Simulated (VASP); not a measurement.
NaSi2P3:

```
Na Si P
1.0
     5.74070    0.00000    0.00000
    -2.87035    4.97159    0.00000
     0.00000    0.00000    3.70540
Na Si P
1 2 3
Direct
  0.00000 0.00000 0.00000
  0.33333 0.66667 0.00000
  0.66667 0.33333 0.00000
  0.50000 0.00000 0.50000
  0.50000 0.50000 0.50000
  0.00000 0.50000 0.50000
```

The cell was generated, and may not be a known phase.

| Property | Result |
| --- | --- |
| Program | VASP 6.6.1 |
| Task | relaxation of cell and atoms |
| Functional | PBE |
| Potentials or basis | VASP PAW PBE potentials, release 64 (Na_pv, Si, P) |
| Cutoff | 500 eV |
| k mesh | 3 × 3 × 4 |
| Occupations | gaussian, width 0.2 eV |
| Spin | no spin polarisation |

At the start: pressure 2.1 GPa; volume 17.63 Å³/atom.

Problem. How do energy, volume and symmetry change on relaxing?

Solution. Over 7 steps the energy falls by 100.6 meV/atom and the volume is 18.60 Å³/atom (+5.5 %); space group P6/mmm (No. 191, to 0.1 Å) before and after.

The path:
```
step  energy change (eV)  largest force (eV/Å)  pressure (GPa)  volume (Å³)
   1              0.0000                0.0000            2.15       105.75
   2             -0.4238                0.0000            0.32       109.20
   3             -0.5185                0.0000            0.01       110.82
   4             -0.5630                0.0000           -1.01       113.75
   5             -0.5793                0.0000           -1.78       114.70
   6             -0.5980                0.0000            0.74       110.26
   7             -0.6038                0.0000           -0.19       111.58
```

Final structure:
```xyz
6
Lattice="6.3151 0.0000 0.0000 -3.1576 5.4691 0.0000 0.0000 0.0000 3.2306" Properties=species:S:1:pos:R:3 pbc="T T T"
Na    0.0000    0.0000    0.0000
Si    0.0000    3.6460    0.0000
Si    3.1576    1.8230    0.0000
P     3.1576    0.0000    1.6153
P     1.5788    2.7345    1.6153
P    -1.5788    2.7345    1.6153
```

Caveat: the k points lie up to 0.49 Å⁻¹ apart in the final cell, too coarse for converged energies and pressures of a metal.

Run time: the PBE cell relaxation behind this (6 atoms in its input) took 2.4 min of wall time on one MPI rank of Intel Xeon 8481C. The command was `mpirun -np 1 vasp_std > vasp.out`. The host was shared with other jobs.
